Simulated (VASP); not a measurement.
## Fe: single point with PBE

Crystal: Fe.

```xyz
1
Lattice="-1.3808 1.3808 1.3808 1.3808 -1.3808 1.3808 1.3808 1.3808 -1.3808" Properties=species:S:1:pos:R:3 pbc="T T T"
Fe    0.0000    0.0000    0.0000
```

| Property | Result |
| --- | --- |
| Program | VASP 6.6.1 |
| Task | single point |
| Functional | PBE |
| Potentials or basis | VASP PAW PBE potentials, release 64 (Fe) |
| Cutoff | 600 eV |
| k mesh | 23 × 23 × 23 |
| Occupations | fermi-dirac, width 0.1 eV |
| Spin | no spin polarisation |

The pressure is -0.5 GPa and the band gap on the k mesh is zero (bands 4 and 5 overlap by 2.04 eV).

Levels at points of the mesh, in eV from the Fermi level:
```csv
k point,band 1,band 2,band 3,band 4,band 5,band 6,band 7,band 8
"(0.00, 0.00, 0.00)",-8.87,-1.77,-1.77,-1.77,-0.04,-0.04,25.62,25.62
```

Run time: 32 s on 1 thread of Intel(R) Xeon(R) Platinum 8375C CPU @ 2.90GHz (Ice Lake), with other jobs on the host, peak memory 0.16 GiB.

Caveat: the run has no spin polarisation. Spin polarisation is off, so any magnetic state and its effect on volume and gap are missing.
